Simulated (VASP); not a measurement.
# InP (F-43m) in VASP: notebook

Aim: see how the results for InP move with the level of theory and the settings. Levels: PBE, r2SCAN. Tasks: G0W0 quasiparticle levels.

Everything below comes from runs of VASP 6.6.1. Logs are shortened: lines on timing, memory, paths and dates and some standing lists are left out, and cuts for length are marked.

## Step 1: The cell of the first run

Symmetry: F-43m, No. 216, cubic system. Conventional cell: a = 5.908 Å, b = 5.908 Å, c = 5.908 Å, α = 90.00°, β = 90.00°, γ = 90.00°. Within 3.4 Å of In (site symmetry -43m) lie 4 P at 2.56 Å. P (site symmetry -43m) has 4 In at 2.56 Å within 3.4 Å.

## Step 2: G0W0 quasiparticle levels, PBE

The input, POSCAR:

```
InP
1.0
    0.0000000000      2.9538133435      2.9538133435
    2.9538133435      0.0000000000      2.9538133435
    2.9538133435      2.9538133435      0.0000000000
In P
1 1
Direct
    0.0000000000      0.0000000000      0.0000000000
    0.2500000000      0.2500000000      0.2500000000
```

The input, INCAR.step1:

```
PREC     = Accurate       # precision mode
ENCUT    = 500            # plane-wave cutoff, eV
EDIFF    = 1E-8           # SCF threshold, eV
ISMEAR   = 0              # smearing method
SIGMA    = 0.01           # smearing width, eV
LREAL    = F              # projectors in reciprocal space
LASPH    = T              # aspherical terms in the spheres
NELM     = 80             # most SCF steps
ALGO     = Normal         # electronic algorithm
LWAVE    = T              # write WAVECAR
LCHARG   = F              # write CHGCAR
GGA      = PE             # functional
```

The input, INCAR.step2:

```
PREC     = Accurate       # precision mode
ENCUT    = 500            # plane-wave cutoff, eV
EDIFF    = 1E-8           # SCF threshold, eV
ISMEAR   = 0              # smearing method
SIGMA    = 0.01           # smearing width, eV
LREAL    = F              # projectors in reciprocal space
LASPH    = T              # aspherical terms in the spheres
NELM     = 1              # most SCF steps
ALGO     = Exact          # electronic algorithm
LWAVE    = T              # write WAVECAR
LCHARG   = F              # write CHGCAR
GGA      = PE             # functional
NBANDS   = 224            # bands
LOPTICS  = T              # frequency-dependent dielectric function
ISTART   = 1
```

The input, INCAR.step3:

```
PREC     = Accurate       # precision mode
ENCUT    = 500            # plane-wave cutoff, eV
EDIFF    = 1E-8           # SCF threshold, eV
ISMEAR   = 0              # smearing method
SIGMA    = 0.01           # smearing width, eV
LREAL    = F              # projectors in reciprocal space
LASPH    = T              # aspherical terms in the spheres
ALGO     = EVGW0          # electronic algorithm
LWAVE    = F              # write WAVECAR
LCHARG   = F              # write CHGCAR
GGA      = PE             # functional
NELMGW   = 1            
NBANDS   = 224            # bands
ENCUTGW  = 150.0          # cutoff of the response function
NOMEGA   = 96             # frequency points
PRECFOCK = Fast         
ISTART   = 1            
NBANDSGW = 17           
OMEGAMAX = 20
```

The input, KPOINTS:

```
regular mesh
0
Gamma
  4 4 4
```

Potentials or basis: VASP PAW PBE potentials, release 64 (In_d_GW, P_GW).

Run with:

```sh
> cat potpaw_PBE.64/In_d_GW/POTCAR potpaw_PBE.64/P_GW/POTCAR > POTCAR
> cp INCAR.step1 INCAR
> mpirun -np 1 vasp_std > vasp.out
> cp INCAR.step2 INCAR
> mpirun -np 1 vasp_std > vasp.out
> cp INCAR.step3 INCAR
> mpirun -np 1 vasp_std > vasp.out
```

OUTCAR:

```text
PREC = Accurate
   ENCUT = 500
   EDIFF = 1E-8
   ISMEAR = 0
   LREAL = F
   LASPH = T
   GGA = PE
   NELMGW = 1
   ENCUTGW = 150.0
   PRECFOCK = Fast
   ISTART = 1

 ion  position               nearest neighbor table
   1  0.000  0.000  0.000-   2 2.56   2 2.56   2 2.56   2 2.56
   2  0.250  0.250  0.250-   1 2.56   1 2.56   1 2.56   1 2.56

  LATTYP: Found a face centered cubic cell.
 ALAT       =     5.9076266870

  Lattice vectors:

 A1 = (   0.0000000000,   2.9538133435,   2.9538133435)
 A2 = (   2.9538133435,   0.0000000000,   2.9538133435)
 A3 = (   2.9538133435,   2.9538133435,   0.0000000000)

Analysis of symmetry for initial positions (statically):
=====================================================================
 Subroutine PRICEL returns:
 Original cell was already a primitive cell.

 Routine SETGRP: Setting up the symmetry group for a
 face centered cubic supercell.

 Subroutine GETGRP returns: Found 24 space group operations
 (whereof 24 operations were pure point group operations)
 out of a pool of 48 trial point group operations.

The static configuration has the point symmetry T_d .

Analysis of symmetry for dynamics (positions and initial velocities):
=====================================================================
 Subroutine PRICEL returns:
 Original cell was already a primitive cell.

 Routine SETGRP: Setting up the symmetry group for a
 face centered cubic supercell.

 Subroutine GETGRP returns: Found 24 space group operations
 (whereof 24 operations were pure point group operations)
 out of a pool of 48 trial point group operations.

The dynamic configuration has the point symmetry T_d .

 Subroutine INISYM returns: Found 24 space group operations
 (whereof 24 operations are pure point group operations),
 and found     1 'primitive' translations

----------------------------------------------------------------------------------------

                                     Primitive cell

  volume of cell :      51.5441

  direct lattice vectors                    reciprocal lattice vectors
     0.000000000  2.953813343  2.953813343    -0.169272714  0.169272714  0.169272714
     2.953813343  0.000000000  2.953813343     0.169272714 -0.169272714  0.169272714
     2.953813343  2.953813343  0.000000000     0.169272714  0.169272714 -0.169272714

  length of vectors
     4.177322891  4.177322891  4.177322891     0.293188940  0.293188940  0.293188940

  position of ions in fractional coordinates (direct lattice)
     0.000000000  0.000000000  0.000000000
     0.250000000  0.250000000  0.250000000

  ion indices of the primitive-cell ions
   primitive index   ion index
                 1           1
                 2           2

----------------------------------------------------------------------------------------

 KPOINTS: regular mesh

Automatic generation of k-mesh.
 Grid dimensions read from file:
 generate k-points for:    4    4    4

 Generating k-lattice:

  Cartesian coordinates                     Fractional coordinates (reciprocal lattice)
    -0.042318178  0.042318178  0.042318178     0.250000000  0.000000000  0.000000000
     0.042318178 -0.042318178  0.042318178     0.000000000  0.250000000  0.000000000
     0.042318178  0.042318178 -0.042318178     0.000000000  0.000000000  0.250000000

  Length of vectors
     0.073297235  0.073297235  0.073297235

  Shift w.r.t. Gamma in fractional coordinates (k-lattice)
     0.000000000  0.000000000  0.000000000

 Subroutine IBZKPT returns following result:
 ===========================================

 Found      8 irreducible k-points:

 Following reciprocal coordinates:
            Coordinates               Weight
  0.000000  0.000000  0.000000      1.000000
  0.250000  0.000000  0.000000      8.000000
  0.500000  0.000000  0.000000      4.000000
  0.250000  0.250000  0.000000      6.000000
  0.500000  0.250000  0.000000     24.000000
 -0.250000  0.250000  0.000000     12.000000
  0.500000  0.500000  0.000000      3.000000
 -0.250000  0.500000  0.250000      6.000000
   k-points           NKPTS =      8   k-points in BZ     NKDIM =     64   number of bands    NBANDS=    224
   number of dos      NEDOS =    301   number of ions     NIONS =      2
   total plane-waves  NPLWV =  27000
   dimension x,y,z NGX =    30 NGY =   30 NGZ =   30
   dimension x,y,z NGXF=    60 NGYF=   60 NGZF=   60
   ions per type =               1   1
   NGX,Y,Z   is equivalent  to a cutoff of  11.94, 11.94, 11.94 a.u.
   NGXF,Y,Z  is equivalent  to a cutoff of  23.88, 23.88, 23.88 a.u.
 SYSTEM =  unknown system
   PREC   = accura    normal or accurate (medium, high low for compatibility)
   ISTART =      1    job   : 0-new  1-cont  2-samecut
   ICHARG =      0    charge: 1-file 2-atom 10-const
   ISPIN  =      1    spin polarized calculation?
   LNONCOLLINEAR =      F non collinear calculations
   LSORBIT =      F    spin-orbit coupling
   LASPH  =      T    aspherical Exc in radial PAW
   ENCUT  =  500.0 eV  36.75 Ry    6.06 a.u.   7.62  7.62  7.62*2*pi/ulx,y,z
   NELM   =     60;   NELMIN=  2; NELMDL=  0     # of ELM steps
   EDIFF  = 0.1E-07   stopping-criterion for ELM
   LREAL  =      F    real-space projection
   EDIFFG = 0.1E-06   stopping-criterion for IOM
   NSW    =      0    number of steps for IOM
   IBRION =     -1    ionic relax: 0-MD 1-quasi-New 2-CG
   NFREE  =      0    steps in history (QN), initial steepest desc. (CG)
   ISIF   =      0    stress and relaxation
   ISYM   =      3    0-nonsym 1-usesym 2-fastsym
   POTIM  = 0.5000    time-step for ionic-motion
   TEBEG  =    0.0;   TEEND  =   0.0 temperature during run
   PSTRESS=    0.0 pullay stress
   NELECT =      18.0000    total number of electrons
   NUPDOWN=      -1.0000    fix difference up-down
   EMIN   =  10.00;   EMAX   =-10.00  energy-range for DOS
   EFERMI =   0.00;   METHOD = LEGACY
   ISMEAR =     0;   SIGMA  =   0.01  broadening in eV -4-tet -1-fermi 0-gaus
   EFERMI_NEDOS =   21; number of points for ismear=-14 and -15
   IALGO  =     38    algorithm
   IMIX   =      4    mixing-type and parameters
     AMIX     =   0.40;   BMIX     =  1.00
     AMIX_MAG =   1.60;   BMIX_MAG =  1.00
  volume/ion in A,a.u.               =      25.77       173.92
  Fermi-wavevector in a.u.,A,eV,Ry     =   1.152850  2.178570 18.082986  1.329062
  Thomas-Fermi vector in A             =   2.289498
   LORBIT       =      0    0 simple, 1 ext, 2 COOP (PROOUT), +10 PAW based schemes
   GGA     = PE    functional components
   LHFCALC =     T    Hartree Fock is set to
   PRECFOCK=fast      Normal, Fast or Accurate (Low or Medium for compatibility)
   ENCUT4O =  -1.0   cutoff for four orbital integrals eV
   NKREDX  =     1    reduce k-point grid by
   NKREDY  =     1    reduce k-point grid by
   NKREDZ  =     1    reduce k-point grid by
   AEXX    =    1.0000 exact exchange contribution
   HFSCREEN=    0.0000 screening length (either q_TF or 0.3 A-1)
   HFSCREENC=   0.0000 screening length for correlation (either q_TF or 0.3 A-1)
   ENCUTFOCK=  -1.0 apply spherical cutoff to Coloumb kernel
   IVDW    =     0    specifies the selected vdW correction
   LEPSILON=     F    determine dielectric tensor
   LRPA    =     F    only Hartree local field effects (RPA)
   LRPAFORCE           =     F    calculate RPA forces
   ENCUTGW             = 150.0    cutoff for response function in eV
   ENCUTGWSOFT         = 120.0    soft cutoff for Coulomb kernel in GW response function in eV
   ENCUTLF             =  -1.0    cutoff for local field effects
   NELMGW              =     1    number of iterations in solving QP/BSE equation
   NELMHF              =     1    number of iterations in the inner HF iteration
   NKREDLFX            =     1    NKREDLFY  =   1   NKREDLFZ  =   1
 non-spin polarized calculation
 Gauss-broadening in eV      SIGMA  =   0.01
  energy-cutoff  :      500.00
  volume of cell :       51.54
 maximum number of plane-waves:      1363
  NGX = 18; NGY = 18; NGZ = 18
   NGX = 15   NGY = 15   NGZ = 15
 maximum number of plane-waves:       228
 NGX is ok and might be reduce to    18

 QP shifts <psi_nk| G(iteration)W_0 |psi_nk>: iteration 1
 for sc-GW calculations column KS-energies equals QP-energies in previous step
 and V_xc(KS)=  KS-energies - (<T + V_ion + V_H > + <T+V_H+V_ion>^1  + <V_x>^1)

 k-point   1 :       0.0000    0.0000    0.0000
  band No.  KS-energies  QP-energies   sigma(KS)   V_xc(KS)     V^pw_x(r,r')   Z            occupation Imag(sigma)

      1     -10.4730     -12.5371     -19.5869     -16.6011     -25.3349       0.6913       2.0000       0.1984
      2     -10.4730     -12.5371     -19.5869     -16.6011     -25.3349       0.6913       2.0000       0.1984
      3     -10.4730     -12.5371     -19.5869     -16.6011     -25.3349       0.6913       2.0000       0.1984
      4     -10.3351     -12.4351     -19.7116     -16.6838     -25.3547       0.6936       2.0000       0.1286
      5     -10.3351     -12.4351     -19.7116     -16.6838     -25.3547       0.6936       2.0000       0.1286
      6      -7.6315      -8.0076     -11.8993     -11.2685     -18.1936       0.5962       2.0000       0.8379
[... 9 lines left out ...]
     16      13.0872      13.1777      -9.9970     -10.1220      -4.5204       0.7240       0.0000      -0.2497
     17      14.8449      14.5692      -7.8761      -7.5023      -2.2234       0.7376       0.0000      -0.4283

 k-point   2 :       0.2500    0.0000    0.0000
  band No.  KS-energies  QP-energies   sigma(KS)   V_xc(KS)     V^pw_x(r,r')   Z            occupation Imag(sigma)

      1     -10.5274     -12.5204     -19.3809     -16.4754     -25.2043       0.6860       2.0000       0.2174
      2     -10.4517     -12.5265     -19.6160     -16.6242     -25.3548       0.6935       2.0000       0.1956
      3     -10.4517     -12.5265     -19.6160     -16.6242     -25.3548       0.6935       2.0000       0.1956
      4     -10.3326     -12.4328     -19.7123     -16.6866     -25.3601       0.6941       2.0000       0.1302
      5     -10.3326     -12.4328     -19.7123     -16.6866     -25.3601       0.6941       2.0000       0.1302
      6      -6.9811      -7.4183     -12.2478     -11.5588     -18.2581       0.6345       2.0000       0.8233
[... 9 lines left out ...]
     16      12.8037      12.4937      -7.6977      -7.2771      -2.2952       0.7369       0.0000      -0.2760
     17      15.9377      15.7637      -8.8769      -8.6391      -2.8655       0.7315       0.0000      -0.5103

 k-point   3 :       0.5000    0.0000    0.0000
  band No.  KS-energies  QP-energies   sigma(KS)   V_xc(KS)     V^pw_x(r,r')   Z            occupation Imag(sigma)
[... 85 lines left out ...]
      1     -10.6398     -12.5556     -19.1531     -16.3333     -25.0683       0.6794       2.0000       0.2444
      2     -10.3810     -12.4621     -19.6097     -16.5993     -25.2702       0.6913       2.0000       0.1391
      3     -10.3774     -12.4688     -19.7252     -16.7177     -25.4422       0.6954       2.0000       0.1836
      4     -10.3774     -12.4688     -19.7252     -16.7177     -25.4422       0.6954       2.0000       0.1836
      5     -10.3029     -12.4057     -19.7451     -16.7218     -25.3987       0.6955       2.0000       0.1292
      6      -5.3511      -5.7921     -13.0399     -12.3751     -18.5252       0.6632       2.0000       0.6650
[... 9 lines left out ...]
     16      15.4037      15.4414     -10.2700     -10.3217      -4.2425       0.7294       0.0000      -0.4753
     17      15.4037      15.4414     -10.2700     -10.3217      -4.2425       0.7294       0.0000      -0.4753

 k-point   8 :      -0.2500    0.5000    0.2500
  band No.  KS-energies  QP-energies   sigma(KS)   V_xc(KS)     V^pw_x(r,r')   Z            occupation Imag(sigma)

      1     -10.6084     -12.5174     -19.1735     -16.3622     -25.0979       0.6790       2.0000       0.2470
      2     -10.4183     -12.4964     -19.6637     -16.6596     -25.3817       0.6918       2.0000       0.1793
      3     -10.3851     -12.4711     -19.6845     -16.6827     -25.4009       0.6949       2.0000       0.1823
      4     -10.3533     -12.4408     -19.6864     -16.6667     -25.3449       0.6913       2.0000       0.1347
      5     -10.3211     -12.4191     -19.7167     -16.6948     -25.3703       0.6943       2.0000       0.1310
      6      -5.2800      -5.7287     -13.1793     -12.5083     -18.6515       0.6686       2.0000       0.6577
[... 9 lines left out ...]
     16      15.6120      15.7342     -10.3232     -10.4935      -3.9845       0.7172       0.0000      -0.5113
     17      15.6233      15.5051      -9.4466      -9.2844      -3.3780       0.7290       0.0000      -0.5110
```

Run time: 4.8 min. Hardware: 1 thread of Intel Xeon 6975P-C (Granite Rapids), shared host; peak memory 0.67 GiB.

Results:

| Property | Result |
| --- | --- |
| Quasiparticle gap | 1.08 eV |
| Least direct quasiparticle gap | 1.08 eV |
| Band gap of the starting levels on the mesh | 0.57 eV |
| Least direct gap of the starting levels on the mesh | 0.57 eV |

Caveat: the k points lie up to 0.46 Å⁻¹ apart; bands, screening cutoff and mesh are small and nothing is extrapolated, so the quasiparticle values aren't converged; spin-orbit coupling is left out, which moves the levels of the heavy elements.

(Continued in part 2 of 2.)
